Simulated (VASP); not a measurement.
Wanted: the native input for a VASP 6.6.1 run.

```yaml
Task: single point
Functional: PBEsol
Potentials_or_basis: VASP PAW PBE potentials, release 64 (Au)
Cutoff: 520 eV
k_mesh: 18 × 18 × 10
Occupations: gaussian, width 0.15 eV
Spin: no spin polarisation
Dipole_correction: no
Further_INCAR_settings: ALGO = Fast; EDIFF = 1e-07; NBANDS = 18
```

The structure of Au lies in POSCAR:

```
Au
1.0
    2.9434983866      0.0000000000      0.0000000000
   -1.4717491933      2.5491443788      0.0000000000
    0.0000000000      0.0000000000      5.0264000000
Au
2
Direct
    0.3333333333      0.6666666667      0.7500000000
    0.6666666667      0.3333333333      0.2500000000
```

This isn't the form of Au at room conditions, which is fcc.

This cell differs from its parent crystal: strain +0.015 along x and y, +0.030 along z.

These files were run (other wordings do the same):

INCAR

```
PREC = Accurate
ENCUT = 520
EDIFF = 1E-7
ISMEAR = 0
SIGMA = 0.15
LREAL = False
LASPH = True
NELM = 100
ALGO = Fast
ISIF = 2
LWAVE = False
LCHARG = False
GGA = PS
NBANDS = 18
```

KPOINTS

```
regular mesh
0
Gamma
  18 18 10
```

Potentials or basis: VASP PAW PBE potentials, release 64 (Au).

Launch:

```sh
$ cat potpaw_PBE.64/Au/POTCAR > POTCAR
$ mpirun -np 1 vasp_std > vasp.out
```

It gave:

| Property | Result |
| --- | --- |
| Pressure | -13.0 GPa |
| Band gap on the k mesh | zero (bands 11 and 12 overlap by 6.24 eV) |

Caveat: the cell differs from its parent crystal (strain +0.015 along x and y, +0.030 along z); the cell stands under tension; the PAW data sets were made with another functional, which shifts forces and pressure a little; spin-orbit coupling is left out, which moves the levels of the heavy elements.

Run time: 100 s on 1 thread of AMD EPYC 7R13 Processor (Zen 3), on a shared host, peak memory 0.21 GiB.
